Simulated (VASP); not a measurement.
# K9Zn8F24 (a cell with a defect) in VASP: single point with PBEsol

Aim: the single point of K9Zn8F24 (a cell with a defect) with PBEsol.

Everything below comes from runs of VASP 6.6.1. Logs are shortened: lines on timing, memory, paths and dates and some standing lists are left out, and cuts for length are marked.

## (1) The cell of the first run

The cell holds a defect, 41 atoms: a = 8.105 Å, b = 8.105 Å, c = 8.105 Å, α = 90.00°, β = 90.00°, γ = 90.00°.

## (2) Single point, PBEsol

INCAR

```
PREC = Accurate
ENCUT = 520
EDIFF = 1E-7
ISMEAR = -1
SIGMA = 0.05
LREAL = Auto
LASPH = T
NELM = 60
ALGO = Normal
ISIF = 2
LWAVE = F
LCHARG = F
GGA = PS
NELECT = 344.0
ISYM = 0
NBANDS = 198
```

KPOINTS

```
Automatic mesh
0
Gamma
  1 1 1
  0.25 0.25 0.25
```

POSCAR

```
K9Zn8F24
1.0
    8.1045260000      0.0000000000      0.0000000000
    0.0000000000      8.1045260000      0.0000000000
    0.0000000000      0.0000000000      8.1045260000
K Zn F
9 8 24
Direct
    0.9734200000      0.9797620000      0.0072740000
    0.0034000000      0.9881950000      0.5168150000
    0.9812260000      0.5364280000      0.0122440000
    0.0079580000      0.5074560000      0.4961060000
    0.5115760000      0.9933590000      0.0026520000
    0.5470470000      0.9209130000      0.5231500000
    0.5109690000      0.5189350000      0.0171870000
    0.5345260000      0.5293620000      0.5150390000
    0.1880130000      0.2654840000      0.1309260000
    0.2520440000      0.2585600000      0.7379530000
    0.2600440000      0.7631850000      0.2617460000
    0.2566570000      0.7256600000      0.7697150000
    0.7465390000      0.2475430000      0.2579900000
    0.7488930000      0.2502800000      0.7649990000
    0.7604920000      0.7506450000      0.2602020000
    0.7640580000      0.7450350000      0.7632390000
    0.3962960000      0.1911430000      0.4091170000
    0.2324280000      0.0922520000      0.9004410000
    0.2801110000      0.3660240000      0.5152990000
    0.2619340000      0.7784510000      0.0042110000
    0.2601620000      0.7345650000      0.5282250000
    0.8006370000      0.2540070000      0.0131810000
    0.6358740000      0.2271080000      0.4936380000
    0.7500040000      0.7490750000      0.0092160000
    0.7838090000      0.7383530000      0.5138110000
    0.9695070000      0.2356070000      0.3299430000
    0.9867960000      0.2514270000      0.7125050000
    0.0061040000      0.7797190000      0.2574590000
    0.0126210000      0.7594870000      0.7688290000
    0.4995200000      0.2632910000      0.2066920000
    0.5105730000      0.2698260000      0.8003350000
    0.5123190000      0.7379340000      0.2669980000
    0.5068890000      0.7369110000      0.7678820000
    0.2955700000      0.0061050000      0.2749210000
    0.2997340000      0.0663400000      0.5906620000
    0.2348610000      0.5332870000      0.2315840000
    0.2369190000      0.4838690000      0.8318020000
    0.7311650000      0.9955190000      0.2565400000
    0.7508810000      0.9958730000      0.7589100000
    0.7604520000      0.5022920000      0.2617860000
    0.7627600000      0.5006480000      0.7552010000
```

Potentials or basis: VASP PAW PBE potentials, release 64 (K_sv, Zn, F).

Started as:

```sh
> cat potpaw_PBE.64/K_sv/POTCAR potpaw_PBE.64/Zn/POTCAR potpaw_PBE.64/F/POTCAR > POTCAR
> mpirun -np 1 vasp_std > vasp.out
```

OUTCAR:

```text
PREC = Accurate
   ENCUT = 520
   EDIFF = 1E-7
   ISMEAR = -1
   LREAL = Auto
   LASPH = T
   NELM = 60
   ISIF = 2
   GGA = PS
   NELECT = 344.0
   ISYM = 0

 ion  position               nearest neighbor table
   1  0.973  0.980  0.007-  18 2.45  24 2.60  28 2.61  22 2.63  29 2.65  39 2.71  38 2.82  20 2.85
                             9 3.06  16 3.23  15 3.26   3 3.59   5 3.74
   2  0.003  0.988  0.517-  26 2.53  35 2.55  27 2.66  25 2.70  28 2.70  29 2.76  39 2.84  16 3.41
                             6 3.74
   3  0.981  0.536  0.012-  24 2.55  37 2.57  29 2.69  40 2.71  22 2.72  36 2.72  41 2.75  28 2.81
                             9 2.93  16 3.17  15 3.20  12 3.35   1 3.59
   4  0.008  0.507  0.496-  19 2.49  26 2.60  25 2.61  27 2.72  40 2.76  21 2.76  36 2.83  15 3.40

   5  0.512  0.993  0.003-  18 2.54  20 2.67  38 2.72  30 2.74  24 2.77  39 2.77  31 2.78  33 2.82
                            34 2.82  14 3.43   9 3.58   1 3.74
   6  0.547  0.921  0.523-  35 2.39  25 2.42  33 2.50  32 2.57  23 2.59  39 2.60  17 2.67  38 2.69
                            21 2.77  16 2.99  15 3.07   8 3.18  11 3.40   2 3.74
   7  0.511  0.519  0.017-  30 2.58  31 2.68  33 2.68  24 2.69  32 2.69  37 2.70  40 2.83  36 2.84
                            12 3.33  15 3.39   9 3.45
   8  0.535  0.529  0.515-  19 2.45  23 2.59  32 2.63  25 2.64  33 2.66  41 2.70  40 2.76  21 2.78
                            17 3.08   6 3.18  16 3.25  15 3.29
   9  0.188  0.265  0.131-  36 2.35  18 2.36  26 2.41  34 2.56  30 2.60  17 2.88   3 2.93   1 3.06
                            10 3.23   7 3.45   5 3.58
  10  0.252  0.259  0.738-  18 1.89  37 1.98  35 2.00  19 2.02  31 2.16  27 2.16  17 2.96   9 3.23
[... 21 lines left out ...]
  28  0.006  0.780  0.257-  15 2.00  11 2.06   1 2.61   2 2.70   3 2.81
  29  0.013  0.759  0.769-  12 2.00  16 2.02   1 2.65   3 2.69   2 2.76
  30  0.500  0.263  0.207-  17 1.93  13 2.05   7 2.58   9 2.60   5 2.74
  31  0.511  0.270  0.800-  14 1.96  10 2.16   7 2.68   5 2.78
  32  0.512  0.738  0.267-  15 2.01  11 2.06   6 2.57   8 2.63   7 2.69
  33  0.507  0.737  0.768-  12 2.03  16 2.09   6 2.50   8 2.66   7 2.68   5 2.82
  34  0.296  0.006  0.275-  11 1.99  17 2.02   9 2.56   5 2.82
  35  0.300  0.066  0.591-  17 1.95  10 2.00   6 2.39   2 2.55
  36  0.235  0.533  0.232-  11 1.89   9 2.35   3 2.72   4 2.83   7 2.84
  37  0.237  0.484  0.832-  10 1.98  12 2.03   3 2.57   7 2.70
  38  0.731  0.996  0.257-  15 2.00  13 2.05   6 2.69   5 2.72   1 2.82
  39  0.751  0.996  0.759-  16 2.04  14 2.06   6 2.60   1 2.71   5 2.77   2 2.84
  40  0.760  0.502  0.262-  15 2.01  13 2.07   3 2.71   8 2.76   4 2.76   7 2.83
  41  0.763  0.501  0.755-  16 1.98  14 2.03   8 2.70   3 2.75

IMPORTANT INFORMATION: All symmetrisations will be switched off!
NOSYMM: (Re-)initialisation of all symmetry stuff for point group C_1.

----------------------------------------------------------------------------------------

                                     Primitive cell

  volume of cell :     532.3324

  direct lattice vectors                    reciprocal lattice vectors
     8.104526000  0.000000000  0.000000000     0.123387845  0.000000000  0.000000000
     0.000000000  8.104526000  0.000000000     0.000000000  0.123387845  0.000000000
     0.000000000  0.000000000  8.104526000     0.000000000  0.000000000  0.123387845

  length of vectors
     8.104526000  8.104526000  8.104526000     0.123387845  0.123387845  0.123387845

  position of ions in fractional coordinates (direct lattice)
     0.973420000  0.979762000  0.007274000
     0.003400000  0.988195000  0.516815000
     0.981226000  0.536428000  0.012244000
     0.007958000  0.507456000  0.496106000
     0.511576000  0.993359000  0.002652000
     0.547047000  0.920913000  0.523150000
[... 33 lines left out ...]
     0.760452000  0.502292000  0.261786000
     0.762760000  0.500648000  0.755201000

  ion indices of the primitive-cell ions
   primitive index   ion index
                 1           1
                 2           2
                 3           3
                 4           4
                 5           5
                 6           6
[... 33 lines left out ...]
                40          40
                41          41

----------------------------------------------------------------------------------------

 KPOINTS: Automatic mesh

Automatic generation of k-mesh.
 Grid dimensions read from file:
 generate k-points for:    1    1    1

 Generating k-lattice:

  Cartesian coordinates                     Fractional coordinates (reciprocal lattice)
     0.123387845  0.000000000  0.000000000     1.000000000  0.000000000  0.000000000
     0.000000000  0.123387845  0.000000000     0.000000000  1.000000000  0.000000000
     0.000000000  0.000000000  0.123387845     0.000000000  0.000000000  1.000000000

  Length of vectors
     0.123387845  0.123387845  0.123387845

  Shift w.r.t. Gamma in fractional coordinates (k-lattice)
     0.250000000  0.250000000  0.250000000

 Subroutine IBZKPT returns following result:
 ===========================================

 Found      4 irreducible k-points:

 Following reciprocal coordinates:
            Coordinates               Weight
  0.250000  0.250000  0.250000      2.000000
 -0.250000  0.250000  0.250000      2.000000
 -0.250000 -0.250000  0.250000      2.000000
  0.250000 -0.250000  0.250000      2.000000
   k-points           NKPTS =      4   k-points in BZ     NKDIM =      4   number of bands    NBANDS=    198
   number of dos      NEDOS =    301   number of ions     NIONS =     41
   total plane-waves  NPLWV = 216000
   dimension x,y,z NGX =    60 NGY =   60 NGZ =   60
   dimension x,y,z NGXF=   120 NGYF=  120 NGZF=  120
   ions per type =               9   8  24
   NGX,Y,Z   is equivalent  to a cutoff of  12.31, 12.31, 12.31 a.u.
   NGXF,Y,Z  is equivalent  to a cutoff of  24.62, 24.62, 24.62 a.u.
 SYSTEM =  unknown system
   PREC   = accura    normal or accurate (medium, high low for compatibility)
   ISTART =      0    job   : 0-new  1-cont  2-samecut
   ICHARG =      2    charge: 1-file 2-atom 10-const
   ISPIN  =      1    spin polarized calculation?
   LNONCOLLINEAR =      F non collinear calculations
   LSORBIT =      F    spin-orbit coupling
   LASPH  =      T    aspherical Exc in radial PAW
   ENCUT  =  520.0 eV  38.22 Ry    6.18 a.u.  15.07 15.07 15.07*2*pi/ulx,y,z
   NELM   =     60;   NELMIN=  2; NELMDL= -5     # of ELM steps
   EDIFF  = 0.1E-06   stopping-criterion for ELM
   LREAL  =      T    real-space projection
   EDIFFG = 0.1E-05   stopping-criterion for IOM
   NSW    =      0    number of steps for IOM
   IBRION =     -1    ionic relax: 0-MD 1-quasi-New 2-CG
   NFREE  =      0    steps in history (QN), initial steepest desc. (CG)
   ISIF   =      2    stress and relaxation
   ISYM   =      0    0-nonsym 1-usesym 2-fastsym
   POTIM  = 0.5000    time-step for ionic-motion
   TEBEG  =    0.0;   TEEND  =   0.0 temperature during run
   PSTRESS=    0.0 pullay stress
   NELECT =     344.0000    total number of electrons
   NUPDOWN=      -1.0000    fix difference up-down
   EMIN   =  10.00;   EMAX   =-10.00  energy-range for DOS
   EFERMI =   0.00;   METHOD = LEGACY
   ISMEAR =    -1;   SIGMA  =   0.05  broadening in eV -4-tet -1-fermi 0-gaus
   EFERMI_NEDOS =   21; number of points for ismear=-14 and -15
   IALGO  =     38    algorithm
   IMIX   =      4    mixing-type and parameters
     AMIX     =   0.40;   BMIX     =  1.00
     AMIX_MAG =   1.60;   BMIX_MAG =  1.00
  volume/ion in A,a.u.               =      12.98        87.62
  Fermi-wavevector in a.u.,A,eV,Ry     =   1.415359  2.674641 27.255760  2.003242
  Thomas-Fermi vector in A             =   2.536806
   LORBIT       =      0    0 simple, 1 ext, 2 COOP (PROOUT), +10 PAW based schemes
   GGA     = PS    functional components
   LHFCALC =     F    Hartree Fock is set to
   AEXX    =    0.0000 exact exchange contribution
   IVDW    =     0    specifies the selected vdW correction
   LEPSILON=     F    determine dielectric tensor
   LRPA    =     F    only Hartree local field effects (RPA)
 non-spin polarized calculation
  energy-cutoff  :      520.00
  volume of cell :      532.33
 maximum number of plane-waves:     14330
   NGX = 31   NGY = 31   NGZ = 31

 number of electron     344.0000008 magnetization

 Free energy of the ion-electron system (eV)
  ---------------------------------------------------
  ext. energy  EPLUGINS =         0.00000000
  ---------------------------------------------------
  free energy    TOTEN  =      -171.51263590 eV

  energy without entropy =     -171.51263590  energy(sigma->0) =     -171.51263590

 E-fermi :   0.2794     XC(G=0): -10.2687

 val. band max:       -0.9786229057   @ k =  -0.2500  -0.2500   0.2500
 cond. band min:       3.6631005428   @ k =   0.2500  -0.2500   0.2500
 fundamental gap:      4.6417234485
 Fermi energy:         0.2794361446

 k-point     1 :       0.2500    0.2500    0.2500
  band No.  band energies     occupation
      1     -27.7353      2.00000
      2     -27.5763      2.00000
      3     -27.5071      2.00000
      4     -27.3989      2.00000
      5     -27.3283      2.00000
      6     -27.2223      2.00000
[... 737 lines left out ...]
    183       7.8274      0.00000
    184       7.9895      0.00000
 [bands above 184 left out]

------------------------ aborting loop because EDIFF is reached ----------------------------------------

  FORCE on cell =-STRESS in cart. coord.  units (eV):
  Direction    XX          YY          ZZ          XY          YZ          ZX
  --------------------------------------------------------------------------------------
  -------------------------------------------------------------------------------------
  Total        6.8973398     15.7392678      9.0636999     -3.4929216     -0.7644909      0.0613644
  in kB       20.7591395     47.3709668     27.2793012    -10.5127555     -2.3009121      0.1846903
  external PRESSURE =      31.8031358 kB  Pullay stress =       0.0000000 kB

 VOLUME and BASIS-vectors are now :
 -----------------------------------------------------------------------------
  energy-cutoff  :      520.00
  volume of cell :      532.33
      direct lattice vectors                 reciprocal lattice vectors
     8.104526000  0.000000000  0.000000000     0.123387845  0.000000000  0.000000000
     0.000000000  8.104526000  0.000000000     0.000000000  0.123387845  0.000000000
     0.000000000  0.000000000  8.104526000     0.000000000  0.000000000  0.123387845

 POSITION                                       TOTAL-FORCE (eV/Angst)
 -----------------------------------------------------------------------------------
      7.88911      7.94051      0.05895         0.004769      0.003920      0.007008
      0.02756      8.00885      4.18854         0.000555      0.000993     -0.000490
      7.95237      4.34749      0.09923        -0.000572     -0.005208      0.001801
      0.06450      4.11269      4.02070        -0.005010      0.005027     -0.001162
      4.14608      8.05070      0.02149         0.000556      0.001262      0.002157
      4.43356      7.46356      4.23988         0.003272     -0.000059     -0.000813
[... 33 lines left out ...]
      6.16310      4.07084      2.12165        -0.007209     -0.020099      0.004233
      6.18181      4.05751      6.12055         0.004950     -0.024149     -0.002799
 -----------------------------------------------------------------------------------
    total drift:                                0.002263      0.005509     -0.000748

  FREE ENERGIE OF THE ION-ELECTRON SYSTEM (eV)
  ---------------------------------------------------
  free  energy   TOTEN  =      -171.5126358960 eV

  energy  without entropy=     -171.5126358960  energy(sigma->0) =     -171.51263590
```

Run time: 17 min. Hardware: 1 thread of Intel Xeon Platinum 8259CL at 2.50GHz (Skylake/Cascade Lake), shared host; peak memory 0.65 GiB.

Results:

- Free energy: -171.5126 eV
- Largest force: 0.108 eV/Å

Forces on the atoms (eV/Å):
```
K    0.005  0.004  0.007
K    0.001  0.001  0.000
K   -0.001 -0.005  0.002
K   -0.005  0.005 -0.001
K    0.001  0.001  0.002
K    0.003  0.000 -0.001
K   -0.007 -0.001 -0.003
K    0.006 -0.010 -0.003
K    0.002 -0.005 -0.005
Zn  -0.012  0.051  0.000
Zn  -0.001  0.061  0.023
Zn   0.007  0.023 -0.013
Zn  -0.049  0.015 -0.013
Zn   0.002 -0.011 -0.031
Zn   0.004 -0.009  0.004
Zn  -0.006  0.013 -0.004
Zn   0.024 -0.019 -0.042
F    0.002 -0.094  0.039
F   -0.057  0.092  0.006
F   -0.003  0.014  0.043
F    0.003  0.005 -0.055
F    0.008  0.006 -0.008
F    0.029  0.006  0.039
F   -0.016  0.004  0.012
F    0.025 -0.011 -0.010
F    0.095 -0.009  0.043
F    0.046  0.003 -0.012
F    0.020  0.005  0.003
F   -0.007  0.006 -0.005
F    0.006  0.026 -0.074
F   -0.057  0.006  0.007
F   -0.017 -0.001 -0.006
F    0.009 -0.002  0.012
F   -0.009  0.003 -0.016
F   -0.038 -0.083  0.037
F    0.002 -0.082 -0.004
F   -0.002  0.003  0.025
F   -0.007  0.018  0.002
F   -0.003  0.015  0.000
F   -0.007 -0.020  0.004
F    0.005 -0.024 -0.003
```

Caveat: the cell carries a net charge on a neutralising background, which shifts energy and pressure; the cell is charged against a uniform background, so pressure and absolute levels hang on convention; the PAW data sets were made with another functional, which shifts forces and pressure a little.
